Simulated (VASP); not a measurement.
# Si (a cell with a defect) in VASP: a series of runs

Runs on Si (a cell with a defect). Level: PBE. Tasks: single point.

Program: VASP 6.6.1. These are calculated values, not measurements. Logs are shortened: lines on timing, memory, paths and dates and some standing lists are left out, and cuts for length are marked.

### 1 The cell of the first run

The cell holds a defect, 17 atoms: a = 7.679 Å, b = 7.679 Å, c = 7.679 Å, α = 60.00°, β = 60.00°, γ = 60.00°.

### 2 Single point, PBE

File INCAR:

```
ALGO     = Normal         # electronic algorithm
EDIFF    = 1E-6           # SCF threshold, eV
ENCUT    = 400            # plane-wave cutoff, eV
GGA      = PE             # functional
GGA_COMPAT= False        
ISIF     = 2              # what is computed and relaxed
ISMEAR   = 0              # smearing method
LASPH    = True           # aspherical terms in the spheres
LCHARG   = True           # write CHGCAR
LELF     = True           # ELF
LREAL    = False          # projectors in reciprocal space
LVHAR    = True         
LWAVE    = False          # write WAVECAR
NBANDS   = 48             # bands
NELM     = 120            # most SCF steps
PREC     = Accurate       # precision mode
SIGMA    = 0.05           # smearing width, eV
```

File KPOINTS:

```
k-points
0
Gamma
  1 1 1
```

File POSCAR:

```
Si
1.0
    0.0000000000      5.4300000000      5.4300000000
    5.4300000000      0.0000000000      5.4300000000
    5.4300000000      5.4300000000      0.0000000000
Si
17
Direct
    0.0036647330     -0.0036151934      0.0012146409
    0.1211153775      0.1285321363      0.1267673112
    0.0050171271     -0.0131633517      0.5055567219
    0.1256395028      0.1255890424      0.6252715470
    0.0039224678      0.5063972376     -0.0153458564
    0.1244214549      0.6205253223      0.1282209024
    0.0038460405      0.5043394107      0.5070018416
    0.1698703499      0.6110270718      0.6098106814
    0.4876701657      0.0065243094      0.0056040516
    0.6220633517      0.1258226519      0.1250904236
    0.4919055249      0.0060204420      0.4968349908
    0.6312818600      0.0968881215      0.6361150092
    0.4911527624      0.4987916206      0.0051743094
    0.6309383978      0.6371691529      0.0968065378
    0.5479884899      0.4831848066      0.4832599448
    0.6302598527      0.6364410681      0.6352729282
    0.3746026703      0.8755317680      0.8728818600
```

Potentials or basis: VASP PAW PBE potentials, release 64 (Si).

Run with:

```bash
> cat potpaw_PBE.64/Si/POTCAR > POTCAR
> mpirun -np 1 vasp_gam > vasp.out
```

OUTCAR:

```text
EDIFF = 1E-6
   ENCUT = 400
   GGA = PE
   ISIF = 2
   ISMEAR = 0
   LASPH = True
   LREAL = False
   NELM = 120
   PREC = Accurate

 ion  position               nearest neighbor table
   1  0.004  0.996  0.001-  17 2.33   2 2.35   6 2.36   4 2.36  10 2.39
   2  0.121  0.129  0.127-   9 2.30   1 2.35   5 2.37   3 2.38  17 2.75
   3  0.005  0.987  0.506-  12 2.35   8 2.37   2 2.38   4 2.38
   4  0.126  0.126  0.625-  11 2.30   1 2.36   7 2.38   3 2.38  17 2.70
   5  0.004  0.506  0.985-  14 2.34   8 2.37   2 2.37   6 2.37
   6  0.124  0.621  0.128-  13 2.30   1 2.36   5 2.37   7 2.38  17 2.74
   7  0.004  0.504  0.507-  16 2.34   8 2.37   4 2.38   6 2.38
   8  0.170  0.611  0.610-   5 2.37   7 2.37  15 2.37   3 2.37
   9  0.488  0.007  0.006-   2 2.30  14 2.33  12 2.33  10 2.34  17 2.36
  10  0.622  0.126  0.125-  11 2.33  13 2.34   9 2.34   1 2.39
  11  0.492  0.006  0.497-   4 2.30  16 2.33  12 2.33  10 2.33  17 2.36
  12  0.631  0.097  0.636-  11 2.33   9 2.33   3 2.35  15 2.44  17 2.60
  13  0.491  0.499  0.005-   6 2.30  16 2.33  14 2.33  10 2.34  17 2.36
  14  0.631  0.637  0.097-   9 2.33  13 2.33   5 2.34  15 2.44  17 2.61
  15  0.548  0.483  0.483-   8 2.37  12 2.44  14 2.44  16 2.45
  16  0.630  0.636  0.635-  11 2.33  13 2.33   7 2.34  15 2.45  17 2.59
  17  0.375  0.876  0.873-   1 2.33  11 2.36  13 2.36   9 2.36  16 2.59  12 2.60  14 2.61   4 2.70
                             6 2.74   2 2.75

  LATTYP: Found a face centered cubic cell.
 ALAT       =    10.8600000000

  Lattice vectors:

 A1 = (   0.0000000000,   5.4300000000,   5.4300000000)
 A2 = (   5.4300000000,   0.0000000000,   5.4300000000)
 A3 = (   5.4300000000,   5.4300000000,   0.0000000000)

Analysis of symmetry for initial positions (statically):
=====================================================================
 Subroutine PRICEL returns:
 Original cell was already a primitive cell.

 Routine SETGRP: Setting up the symmetry group for a
 face centered cubic supercell.

 Subroutine GETGRP returns: Found  1 space group operations
 (whereof  1 operations were pure point group operations)
 out of a pool of 48 trial point group operations.

The static configuration has the point symmetry C_1 .

Analysis of symmetry for dynamics (positions and initial velocities):
=====================================================================
 Subroutine PRICEL returns:
 Original cell was already a primitive cell.

 Routine SETGRP: Setting up the symmetry group for a
 face centered cubic supercell.

 Subroutine GETGRP returns: Found  1 space group operations
 (whereof  1 operations were pure point group operations)
 out of a pool of 48 trial point group operations.

The dynamic configuration has the point symmetry C_1 .

 Subroutine INISYM returns: Found  1 space group operations
 (whereof  1 operations are pure point group operations),
 and found     1 'primitive' translations

----------------------------------------------------------------------------------------

                                     Primitive cell

  volume of cell :     320.2060

  direct lattice vectors                    reciprocal lattice vectors
     0.000000000  5.430000000  5.430000000    -0.092081031  0.092081031  0.092081031
     5.430000000  0.000000000  5.430000000     0.092081031 -0.092081031  0.092081031
     5.430000000  5.430000000  0.000000000     0.092081031  0.092081031 -0.092081031

  length of vectors
     7.679179644  7.679179644  7.679179644     0.159489025  0.159489025  0.159489025

  position of ions in fractional coordinates (direct lattice)
     0.003664733  0.996384807  0.001214641
     0.121115377  0.128532136  0.126767311
     0.005017127  0.986836648  0.505556722
     0.125639503  0.125589042  0.625271547
     0.003922468  0.506397238  0.984654144
     0.124421455  0.620525322  0.128220902
[... 9 lines left out ...]
     0.630259853  0.636441068  0.635272928
     0.374602670  0.875531768  0.872881860

  ion indices of the primitive-cell ions
   primitive index   ion index
                 1           1
                 2           2
                 3           3
                 4           4
                 5           5
                 6           6
[... 9 lines left out ...]
                16          16
                17          17

----------------------------------------------------------------------------------------

 KPOINTS: k-points

Automatic generation of k-mesh.
 Grid dimensions read from file:
 generate k-points for:    1    1    1

 Generating k-lattice:

  Cartesian coordinates                     Fractional coordinates (reciprocal lattice)
    -0.092081031  0.092081031  0.092081031     1.000000000  0.000000000  0.000000000
     0.092081031 -0.092081031  0.092081031     0.000000000  1.000000000  0.000000000
     0.092081031  0.092081031 -0.092081031     0.000000000  0.000000000  1.000000000

  Length of vectors
     0.159489025  0.159489025  0.159489025

  Shift w.r.t. Gamma in fractional coordinates (k-lattice)
     0.000000000  0.000000000  0.000000000

 Subroutine IBZKPT returns following result:
 ===========================================

 Found      1 irreducible k-points:

 Following reciprocal coordinates:
            Coordinates               Weight
  0.000000  0.000000  0.000000      1.000000
   k-points           NKPTS =      1   k-points in BZ     NKDIM =      1   number of bands    NBANDS=     48
   number of dos      NEDOS =    301   number of ions     NIONS =     17
   total plane-waves  NPLWV = 125000
   dimension x,y,z NGX =    50 NGY =   50 NGZ =   50
   dimension x,y,z NGXF=   100 NGYF=  100 NGZF=  100
   ions per type =              17
   NGX,Y,Z   is equivalent  to a cutoff of  10.82, 10.82, 10.82 a.u.
   NGXF,Y,Z  is equivalent  to a cutoff of  21.65, 21.65, 21.65 a.u.
 SYSTEM =  unknown system
   PREC   = accura    normal or accurate (medium, high low for compatibility)
   ISTART =      0    job   : 0-new  1-cont  2-samecut
   ICHARG =      2    charge: 1-file 2-atom 10-const
   ISPIN  =      1    spin polarized calculation?
   LNONCOLLINEAR =      F non collinear calculations
   LSORBIT =      F    spin-orbit coupling
   LASPH  =      T    aspherical Exc in radial PAW
   ENCUT  =  400.0 eV  29.40 Ry    5.42 a.u.  12.52 12.52 12.52*2*pi/ulx,y,z
   NELM   =    120;   NELMIN=  2; NELMDL= -5     # of ELM steps
   EDIFF  = 0.1E-05   stopping-criterion for ELM
   LREAL  =      F    real-space projection
   EDIFFG = 0.1E-04   stopping-criterion for IOM
   NSW    =      0    number of steps for IOM
   IBRION =     -1    ionic relax: 0-MD 1-quasi-New 2-CG
   NFREE  =      0    steps in history (QN), initial steepest desc. (CG)
   ISIF   =      2    stress and relaxation
   ISYM   =      2    0-nonsym 1-usesym 2-fastsym
   POTIM  = 0.5000    time-step for ionic-motion
   TEBEG  =    0.0;   TEEND  =   0.0 temperature during run
   PSTRESS=    0.0 pullay stress
   NELECT =      68.0000    total number of electrons
   NUPDOWN=      -1.0000    fix difference up-down
   EMIN   =  10.00;   EMAX   =-10.00  energy-range for DOS
   EFERMI =   0.00;   METHOD = LEGACY
   ISMEAR =     0;   SIGMA  =   0.05  broadening in eV -4-tet -1-fermi 0-gaus
   EFERMI_NEDOS =   21; number of points for ismear=-14 and -15
   IALGO  =     38    algorithm
   IMIX   =      4    mixing-type and parameters
     AMIX     =   0.40;   BMIX     =  1.00
     AMIX_MAG =   1.60;   BMIX_MAG =  1.00
  volume/ion in A,a.u.               =      18.84       127.11
  Fermi-wavevector in a.u.,A,eV,Ry     =   0.976715  1.845724 12.979587  0.953973
  Thomas-Fermi vector in A             =   2.107356
   LORBIT       =      0    0 simple, 1 ext, 2 COOP (PROOUT), +10 PAW based schemes
   GGA     = PE    functional components
   LHFCALC =     F    Hartree Fock is set to
   AEXX    =    0.0000 exact exchange contribution
   IVDW    =     0    specifies the selected vdW correction
   LEPSILON=     F    determine dielectric tensor
   LRPA    =     F    only Hartree local field effects (RPA)
 non-spin polarized calculation
 Gauss-broadening in eV      SIGMA  =   0.05
  energy-cutoff  :      400.00
  volume of cell :      320.21
 maximum number of plane-waves:      2909
 NGX is ok and might be reduce to    50

 number of electron      67.9999995 magnetization

 Free energy of the ion-electron system (eV)
  ---------------------------------------------------
  ext. energy  EPLUGINS =         0.00000000
  ---------------------------------------------------
  free energy    TOTEN  =       -71.95651991 eV

  energy without entropy =      -71.95651990  energy(sigma->0) =      -71.95651991

 E-fermi :   6.6336     XC(G=0):  -9.5824

 val. band max:        6.4376933369   @ k =   0.0000   0.0000   0.0000
 cond. band min:       6.8295041519   @ k =   0.0000   0.0000   0.0000
 fundamental gap:      0.3918108149
 Fermi energy:         6.6335969099

 k-point     1 :       0.0000    0.0000    0.0000
  band No.  band energies     occupation
      1      -6.3050      2.00000
      2      -3.6599      2.00000
      3      -3.6245      2.00000
      4      -3.6099      2.00000
      5      -3.4825      2.00000
      6      -2.6075      2.00000
[... 38 lines left out ...]
     45       8.2300      0.00000
     46       9.1537      0.00000
 [bands above 46 left out]

------------------------ aborting loop because EDIFF is reached ----------------------------------------

  FORCE on cell =-STRESS in cart. coord.  units (eV):
  Direction    XX          YY          ZZ          XY          YZ          ZX
  --------------------------------------------------------------------------------------
  -------------------------------------------------------------------------------------
  Total       18.8437223     19.2671537     19.3049769     -2.5369055      2.2691028     -2.5550518
  in kB       94.2861262     96.4048003     96.5940517    -12.6936169     11.3536441    -12.7844132
  external PRESSURE =      95.7616594 kB  Pullay stress =       0.0000000 kB

 VOLUME and BASIS-vectors are now :
 -----------------------------------------------------------------------------
  energy-cutoff  :      400.00
  volume of cell :      320.21
      direct lattice vectors                 reciprocal lattice vectors
     0.000000000  5.430000000  5.430000000    -0.092081031  0.092081031  0.092081031
     5.430000000  0.000000000  5.430000000     0.092081031 -0.092081031  0.092081031
     5.430000000  5.430000000  0.000000000     0.092081031  0.092081031 -0.092081031

 POSITION                                       TOTAL-FORCE (eV/Angst)
 -----------------------------------------------------------------------------------
      5.41696      0.02650      5.43027        -0.147748      0.085583      0.140016
      1.38628      1.34600      1.35559        -0.132794      0.145923      0.073134
      8.10370      2.77242      5.38577         0.019211     -0.000263     -0.159744
      4.07717      4.07745      1.36417        -0.074021      0.050060      0.043112
      8.09641      5.36797      2.77104         0.038366     -0.157783      0.013049
      4.06569      1.37185      4.04506        -0.070507      0.103280      0.128269
[... 9 lines left out ...]
      6.90541      6.87184      6.87819         0.541525      0.281849      0.246813
      9.49389      6.77384      6.78823        -0.579362      0.579211      0.590807
 -----------------------------------------------------------------------------------
    total drift:                                0.000116     -0.000182     -0.000024

  FREE ENERGIE OF THE ION-ELECTRON SYSTEM (eV)
  ---------------------------------------------------
  free  energy   TOTEN  =       -71.9565199145 eV

  energy  without entropy=      -71.9565199023  energy(sigma->0) =      -71.95651991
```

Wall time 74 s (1 thread of Intel Xeon 8481C, shared host); peak memory 0.3 GiB.

Results:

```yaml
Free_energy: -71.9565 eV
Pressure: 9.6 GPa
Largest_force: 1.010 eV/Å
```

Forces in eV/Å, atoms in the order of the input:
```
Si  -0.148  0.086  0.140
Si  -0.133  0.146  0.073
Si   0.019  0.000 -0.160
Si  -0.074  0.050  0.043
Si   0.038 -0.158  0.013
Si  -0.071  0.103  0.128
Si   0.140 -0.018  0.008
Si   0.051 -0.010 -0.049
Si   0.002 -0.259 -0.225
Si   0.124 -0.158 -0.135
Si   0.263  0.013 -0.274
Si  -0.270  0.306 -0.602
Si   0.233 -0.268  0.019
Si  -0.258 -0.560  0.243
Si   0.123 -0.134 -0.060
Si   0.542  0.282  0.247
Si  -0.579  0.579  0.591
```

Caveat: the k points lie up to 1.00 Å⁻¹ apart, too coarse for converged energies, forces and pressures.

### 3 Single point, PBE

File INCAR:

```
PREC = Accurate
ENCUT = 400
EDIFF = 1E-6
ISMEAR = 0
SIGMA = 0.05
LREAL = F
LASPH = T
NELM = 120
ALGO = Normal
ISIF = 2
LWAVE = F
LCHARG = T
GGA = PE
LELF = T
LVHAR = T
NBANDS = 48
GGA_COMPAT = F
```

File KPOINTS:

```
regular mesh
0
Gamma
  1 1 1
```

File POSCAR:

```
Si
1.0
    0.0000000000      5.4300000000      5.4300000000
    5.4300000000      0.0000000000      5.4300000000
    5.4300000000      5.4300000000      0.0000000000
Si
17
Direct
    0.0597815838     -0.0213278085     -0.0193314917
    0.1280645488      0.1281135359      0.1307873849
   -0.0121686924      0.0015303867      0.5049500921
    0.1294824125      0.1266024862      0.6128054328
   -0.0082191529      0.5021742173     -0.0003469613
    0.1272654696      0.6115151934      0.1301387661
   -0.0050291897      0.5010697053      0.5054494475
    0.1191010129      0.6289321363      0.6267332413
    0.4954758748      0.0076622468      0.0091806630
    0.6685817680      0.1135802947      0.1092749540
    0.4966073665      0.0065454880      0.4879257827
    0.6211265193      0.1195213628      0.6300635359
    0.4939831492      0.4903245856      0.0074597606
    0.6252375691      0.6297675875      0.1156370166
    0.4990313076      0.5041174954      0.4994830571
    0.6280792818      0.6287800184      0.6292868324
    0.4926413444      0.8363280847      0.8354078269
```

Potentials or basis: VASP PAW PBE potentials, release 64 (Si).

Run with:

```bash
> cat potpaw_PBE.64/Si/POTCAR > POTCAR
> mpirun -np 1 vasp_gam > vasp.out
```

Run time: 36 s. Hardware: 1 thread of Intel Xeon 8481C, shared host; peak memory 0.3 GiB.

It converged, with:

```yaml
Free_energy: -72.5488 eV
Pressure: 11.4 GPa
Largest_force: 0.321 eV/Å
```

Forces in eV/Å, atoms in the order of the input:
```
Si  -0.093  0.089  0.097
Si  -0.001  0.016  0.001
Si   0.063 -0.049 -0.015
Si  -0.008 -0.030  0.002
Si   0.056  0.009 -0.051
Si   0.009 -0.001 -0.020
Si  -0.012 -0.053 -0.064
Si   0.089 -0.098 -0.081
Si   0.004  0.015  0.013
Si  -0.064  0.048  0.071
Si  -0.012 -0.010  0.013
Si   0.042 -0.059  0.027
Si  -0.017  0.024 -0.036
Si   0.019  0.011 -0.046
Si   0.108 -0.094 -0.091
Si  -0.019 -0.009 -0.015
Si  -0.164  0.193  0.197
```

Stress tensor (GPa, compression positive):
```
11.41 -0.43 -0.23
-0.43 11.49  0.11
-0.23  0.11 11.44
```

Levels at points of the mesh, in eV from the Fermi level:
```
           k point  band 32  band 33  band 34  band 35  band 36  band 37
(0.00, 0.00, 0.00)    -0.48    -0.48    -0.28     0.25     0.26     0.40
```

Caveat: the k points lie up to 1.00 Å⁻¹ apart, too coarse for converged energies, forces and pressures.
